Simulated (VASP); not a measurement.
**PaS: single point with PBEsol**

PaS:

```xyz
2
Lattice="0.0000 2.7224 2.7224 2.7224 0.0000 2.7224 2.7224 2.7224 0.0000" Properties=species:S:1:pos:R:3 pbc="T T T"
Pa    2.7224    2.7224    2.7224
S     0.0000    0.0000    0.0000
```

```yaml
Program: VASP 6.6.1
Task: single point
Functional: PBEsol
Potentials_or_basis: VASP PAW PBE potentials, release 64 (Pa, S)
Cutoff: 500 eV
k_mesh: 6 × 6 × 6
Occupations: gaussian, width 0.05 eV
Spin: collinear spin
Starting_moments: "[0.35, 0.0] μB"
```

```yaml
Pressure: -0.2 GPa
Net_moment: 0.40 μB per cell
Site_moments: Pa +0.33; S -0.01 μB
Valence_electrons_inside_the_program's_atomic_spheres: Pa 10.81; S 3.75
```

Levels at points of the mesh, in eV from the Fermi level:
Spin up:
```csv
k point,band 7,band 8,band 9,band 10,band 11,band 12,band 13,band 14
"(0.00, 0.00, 0.00)",-4.31,-4.31,-0.73,-0.73,-0.73,-0.24,0.58,0.58
"(0.50, 0.00, 0.00)",-6.00,-6.00,-0.28,0.03,0.03,0.82,0.82,1.20
"(0.50, 0.50, 0.00)",-3.90,-3.57,-3.33,0.41,0.49,0.73,0.73,1.15
```
Spin down:
```
           k point  band 7  band 8  band 9  band 10  band 11  band 12
(0.00, 0.00, 0.00)   -4.27   -4.27   -0.60    -0.60    -0.60    -0.13
(0.50, 0.00, 0.00)   -5.96   -5.96   -0.16     0.21     0.21     0.97
(0.50, 0.50, 0.00)   -3.85   -3.51   -3.21     0.61     0.63     0.90
```

It took 66 s on 1 thread of Intel Xeon 8259CL, with other jobs on the host, peak memory 0.19 GiB.

Caveat: a moment this small can come from the mesh or the smearing; the PAW data sets were made with another functional, which shifts forces and pressure a little; spin-orbit coupling is left out, which moves the levels of the heavy elements.
